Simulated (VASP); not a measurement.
## ZnSe: single point with LDA

ZnSe:

```
Zn Se
1.0
     0.00000    2.60718    2.60718
     2.60718    0.00000    2.60718
     2.60718    2.60718    0.00000
Zn Se
1 1
Direct
  0.00000 0.00000 0.00000
  0.75000 0.75000 0.75000
```

- Program: VASP 6.6.1
- Task: single point
- Functional: LDA
- Potentials or basis: VASP PAW LDA potentials, release 64 (Zn, Se)
- Cutoff: 500 eV
- k mesh: 10 × 10 × 10
- Occupations: gaussian, width 0.01 eV
- Spin: no spin polarisation
- Dipole correction: no
- Further INCAR settings: ALGO = Normal; EDIFF = 1e-06; NBANDS = 16

- Pressure: 22.8 GPa
- Band gap on the k mesh: 2.15 eV (least direct gap 2.18 eV)

Levels at points of the mesh, in eV from the valence-band top:
| k point | band 6 | band 7 | band 8 | band 9 | band 10 | band 11 | band 12 | band 13 |
| --- | --- | --- | --- | --- | --- | --- | --- | --- |
| (0.00, 0.00, 0.00) | -7.31 | 0.00 | 0.00 | 0.00 | 2.18 | 5.52 | 5.52 | 5.52 |
| (0.50, 0.00, 0.00) | -7.22 | -6.99 | -1.31 | -1.31 | 2.80 | 6.14 | 6.14 | 8.75 |
| (0.50, 0.50, 0.00) | -7.03 | -6.02 | -3.27 | -3.27 | 2.15 | 3.10 | 12.66 | 12.90 |

Run time: 17 s on 1 thread of Intel Xeon 8481C, with other jobs on the host, peak memory 0.15 GiB.

Caveat: the cell stands under pressure. A k mesh can miss the band edges.
